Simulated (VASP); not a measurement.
# GaP (F-43m) in VASP: single point with PBE

Aim: the single point of GaP with PBE.

All numbers are computed with VASP 6.6.1; they aren't measurements. Logs are shortened: lines on timing, memory, paths and dates and some standing lists are left out, and cuts for length are marked.

## 1. The cell of the first run

It takes space group F-43m (No. 216, cubic). The conventional cell has a = 5.506 Å, b = 5.506 Å, c = 5.506 Å, α = 90.00°, β = 90.00°, γ = 90.00°. Within 3.1 Å of Ga (site symmetry -43m) lie 4 P at 2.38 Å. P (site symmetry -43m) has 4 Ga at 2.38 Å within 3.1 Å.

## 2. Single point, PBE

POSCAR reads:

```
GaP
1.0
    0.0000000000      2.7529801883      2.7529801883
    2.7529801883      0.0000000000      2.7529801883
    2.7529801883      2.7529801883      0.0000000000
Ga P
1 1
Direct
    0.0000000000      0.0000000000      0.0000000000
    0.2500000000      0.2500000000      0.2500000000
```

INCAR.step1 reads:

```
PREC = Accurate
ENCUT = 400
EDIFF = 1E-6
ISMEAR = 0
SIGMA = 0.02
LREAL = False
LASPH = True
NELM = 120
ALGO = Normal
ISIF = 2
LWAVE = False
LCHARG = True
GGA = PE
NBANDS = 16
GGA_COMPAT = False
NEDOS = 2001
LORBIT = 11
```

KPOINTS.step1 reads:

```
regular mesh
0
Gamma
  8 8 8
```

INCAR.step2 reads:

```
PREC = Accurate
ENCUT = 400
EDIFF = 1E-6
ISMEAR = -5
SIGMA = 0.02
LREAL = False
LASPH = True
NELM = 120
ALGO = Normal
ISIF = 2
LWAVE = False
LCHARG = False
GGA = PE
LORBIT = 11
NBANDS = 16
NEDOS = 1001
ICHARG = 11
GGA_COMPAT = False
```

KPOINTS.step2 reads:

```
regular mesh
0
Gamma
  12 12 12
```

Potentials or basis: VASP PAW PBE potentials, release 64 (Ga_d, P).

Run with:

```
> cat potpaw_PBE.64/Ga_d/POTCAR potpaw_PBE.64/P/POTCAR > POTCAR
> cp INCAR.step1 INCAR
> cp KPOINTS.step1 KPOINTS
> mpirun -np 1 vasp_std > vasp.out
> cp INCAR.step2 INCAR
> cp KPOINTS.step2 KPOINTS
> mpirun -np 1 vasp_std > vasp.out
```

OUTCAR:

```text
PREC = Accurate
   ENCUT = 400
   EDIFF = 1E-6
   ISMEAR = -5
   LREAL = False
   LASPH = True
   NELM = 120
   ISIF = 2
   GGA = PE
   LORBIT = 11
   ICHARG = 11

 ion  position               nearest neighbor table
   1  0.000  0.000  0.000-   2 2.38   2 2.38   2 2.38   2 2.38
   2  0.250  0.250  0.250-   1 2.38   1 2.38   1 2.38   1 2.38

  LATTYP: Found a face centered cubic cell.
 ALAT       =     5.5059603766

  Lattice vectors:

 A1 = (   0.0000000000,   2.7529801883,   2.7529801883)
 A2 = (   2.7529801883,   0.0000000000,   2.7529801883)
 A3 = (   2.7529801883,   2.7529801883,   0.0000000000)

Analysis of symmetry for initial positions (statically):
=====================================================================
 Subroutine PRICEL returns:
 Original cell was already a primitive cell.

 Routine SETGRP: Setting up the symmetry group for a
 face centered cubic supercell.

 Subroutine GETGRP returns: Found 24 space group operations
 (whereof 24 operations were pure point group operations)
 out of a pool of 48 trial point group operations.

The static configuration has the point symmetry T_d .

Analysis of symmetry for dynamics (positions and initial velocities):
=====================================================================
 Subroutine PRICEL returns:
 Original cell was already a primitive cell.

 Routine SETGRP: Setting up the symmetry group for a
 face centered cubic supercell.

 Subroutine GETGRP returns: Found 24 space group operations
 (whereof 24 operations were pure point group operations)
 out of a pool of 48 trial point group operations.

The dynamic configuration has the point symmetry T_d .

 Subroutine INISYM returns: Found 24 space group operations
 (whereof 24 operations are pure point group operations),
 and found     1 'primitive' translations

----------------------------------------------------------------------------------------

                                     Primitive cell

  volume of cell :      41.7291

  direct lattice vectors                    reciprocal lattice vectors
     0.000000000  2.752980188  2.752980188    -0.181621358  0.181621358  0.181621358
     2.752980188  0.000000000  2.752980188     0.181621358 -0.181621358  0.181621358
[... 79 lines left out ...]
   ISTART =      0    job   : 0-new  1-cont  2-samecut
   ICHARG =     11    charge: 1-file 2-atom 10-const
   ISPIN  =      1    spin polarized calculation?
   LNONCOLLINEAR =      F non collinear calculations
   LSORBIT =      F    spin-orbit coupling
   LASPH  =      T    aspherical Exc in radial PAW
   ENCUT  =  400.0 eV  29.40 Ry    5.42 a.u.   6.35  6.35  6.35*2*pi/ulx,y,z
   NELM   =    120;   NELMIN=  2; NELMDL=  0     # of ELM steps
   EDIFF  = 0.1E-05   stopping-criterion for ELM
   LREAL  =      F    real-space projection
[... 7 lines left out ...]
   TEBEG  =    0.0;   TEEND  =   0.0 temperature during run
   PSTRESS=    0.0 pullay stress
   NELECT =      18.0000    total number of electrons
   NUPDOWN=      -1.0000    fix difference up-down
   EMIN   =  10.00;   EMAX   =-10.00  energy-range for DOS
   EFERMI =   0.00;   METHOD = LEGACY
   ISMEAR =    -5;   SIGMA  =   0.02  broadening in eV -4-tet -1-fermi 0-gaus
   EFERMI_NEDOS =   21; number of points for ismear=-14 and -15
   IALGO  =     38    algorithm
   IMIX   =      4    mixing-type and parameters
     AMIX     =   0.40;   BMIX     =  1.00
     AMIX_MAG =   1.60;   BMIX_MAG =  1.00
  volume/ion in A,a.u.               =      20.86       140.80
  Fermi-wavevector in a.u.,A,eV,Ry     =   1.236951  2.337499 20.817572  1.530048
  Thomas-Fermi vector in A             =   2.371539
   LORBIT       =     11    0 simple, 1 ext, 2 COOP (PROOUT), +10 PAW based schemes
   GGA     = PE    functional components
   LHFCALC =     F    Hartree Fock is set to
   AEXX    =    0.0000 exact exchange contribution
   IVDW    =     0    specifies the selected vdW correction
   LEPSILON=     F    determine dielectric tensor
   LRPA    =     F    only Hartree local field effects (RPA)
 non-spin polarized calculation
 Fermi weights with tetrahedron method with Bloechl corrections
  energy-cutoff  :      400.00
  volume of cell :       41.73
 maximum number of plane-waves:       769
 NGX is ok and might be reduce to    28

 number of electron      18.0000009 magnetization

 Free energy of the ion-electron system (eV)
  ---------------------------------------------------
  ext. energy  EPLUGINS =         0.00000000
  ---------------------------------------------------
  free energy    TOTEN  =        -9.12537945 eV

  energy without entropy =       -9.12537945  energy(sigma->0) =       -9.12537945

 E-fermi :   4.3653     XC(G=0):  -9.6951

 val. band max:        4.3476718429   @ k =   0.0000   0.0000   0.0000
 cond. band min:       5.9217480985   @ k =   0.0000   0.0000   0.0000
 fundamental gap:      1.5740762555
 Fermi energy:         4.3652652185

 k-point     1 :       0.0000    0.0000    0.0000
  band No.  band energies     occupation
      1     -10.1548      2.00000
      2     -10.1548      2.00000
      3     -10.1548      2.00000
      4     -10.0628      2.00000
      5     -10.0628      2.00000
      6      -7.9211      2.00000
[... 433 lines left out ...]
      3     -10.1232      2.00000
      4     -10.0626      2.00000
      5     -10.0577      2.00000
      6      -5.7428      2.00000
[... 8 lines left out ...]
     15      14.6299      0.00000
     16      16.2249      0.00000

 [... further k-points ...]
[... 5 lines left out ...]
  --------------------------------------------------------------------------------------
  -------------------------------------------------------------------------------------
  Total       -0.1202544     -0.1202544     -0.1202544      0.0000000     -0.0000000     -0.0000000
  in kB       -4.6171335     -4.6171335     -4.6171335      0.0000000     -0.0000000     -0.0000000
  external PRESSURE =      -4.6171335 kB  Pullay stress =       0.0000000 kB

 VOLUME and BASIS-vectors are now :
 -----------------------------------------------------------------------------
  energy-cutoff  :      400.00
  volume of cell :       41.73
      direct lattice vectors                 reciprocal lattice vectors
     0.000000000  2.752980188  2.752980188    -0.181621358  0.181621358  0.181621358
     2.752980188  0.000000000  2.752980188     0.181621358 -0.181621358  0.181621358
     2.752980188  2.752980188  0.000000000     0.181621358  0.181621358 -0.181621358

 POSITION                                       TOTAL-FORCE (eV/Angst)
 -----------------------------------------------------------------------------------
      0.00000      0.00000      0.00000        -0.000000      0.000000     -0.000000
      1.37649      1.37649      1.37649         0.000000     -0.000000      0.000000
 -----------------------------------------------------------------------------------
    total drift:                                0.000001      0.000001      0.000001

  FREE ENERGIE OF THE ION-ELECTRON SYSTEM (eV)
  ---------------------------------------------------
  free  energy   TOTEN  =        -9.1253794483 eV

  energy  without entropy=       -9.1253794483  energy(sigma->0) =       -9.12537945

 total charge

# of ion       s       p       d       tot
------------------------------------------
    1        0.861   0.817  10.006  11.683
    2        1.023   1.504   0.000   2.527
--------------------------------------------------
tot          1.884   2.321  10.006  14.210
```

OSZICAR.step1:

```text
N       E                     dE             d eps       ncg     rms          rms(c)
DAV:   1     0.758327349604E+02    0.75833E+02   -0.78390E+03   928   0.139E+03
DAV:   2    -0.347306724285E+01   -0.79306E+02   -0.75285E+02  1080   0.281E+02
DAV:   3    -0.929180903619E+01   -0.58187E+01   -0.58022E+01  1160   0.616E+01
DAV:   4    -0.938313195155E+01   -0.91323E-01   -0.91314E-01  1112   0.858E+00
DAV:   5    -0.938494926081E+01   -0.18173E-02   -0.18172E-02  1216   0.107E+00    0.410E+00
DAV:   6    -0.914805161667E+01    0.23690E+00   -0.37672E-01  1424   0.100E+01    0.270E+00
DAV:   7    -0.912344906595E+01    0.24603E-01   -0.89812E-02  1248   0.193E+00    0.109E+00
DAV:   8    -0.912381582602E+01   -0.36676E-03   -0.12995E-02  1088   0.136E+00    0.174E-01
DAV:   9    -0.912421925621E+01   -0.40343E-03   -0.13287E-03  1160   0.506E-01    0.835E-02
DAV:  10    -0.912429577477E+01   -0.76519E-04   -0.11187E-04  1376   0.107E-01    0.422E-02
DAV:  11    -0.912437077272E+01   -0.74998E-04   -0.10346E-04  1120   0.823E-02    0.511E-03
DAV:  12    -0.912437039339E+01    0.37933E-06   -0.28555E-06  1048   0.206E-02
   1 F= -.91243704E+01 E0= -.91243704E+01  d E =-.185947E-11
```

It used 41 s of CPU time on 1 thread of Intel Xeon 8481C, with other jobs on the host.

Results:

```yaml
Valence_electrons_inside_the_program's_atomic_spheres: Ga 11.68; P 2.53
```

Levels at points of the mesh, in eV from the valence-band top:
| k point | band 6 | band 7 | band 8 | band 9 | band 10 | band 11 | band 12 | band 13 |
| --- | --- | --- | --- | --- | --- | --- | --- | --- |
| (0.00, 0.00, 0.00) | -12.27 | 0.00 | 0.00 | 0.00 | 1.57 | 3.89 | 3.89 | 3.89 |
| (0.50, 0.00, 0.00) | -10.30 | -6.46 | -1.07 | -1.07 | 1.58 | 4.73 | 4.73 | 8.22 |
| (0.50, 0.50, 0.00) | -9.44 | -6.62 | -2.58 | -2.58 | 1.72 | 1.85 | 10.37 | 10.37 |
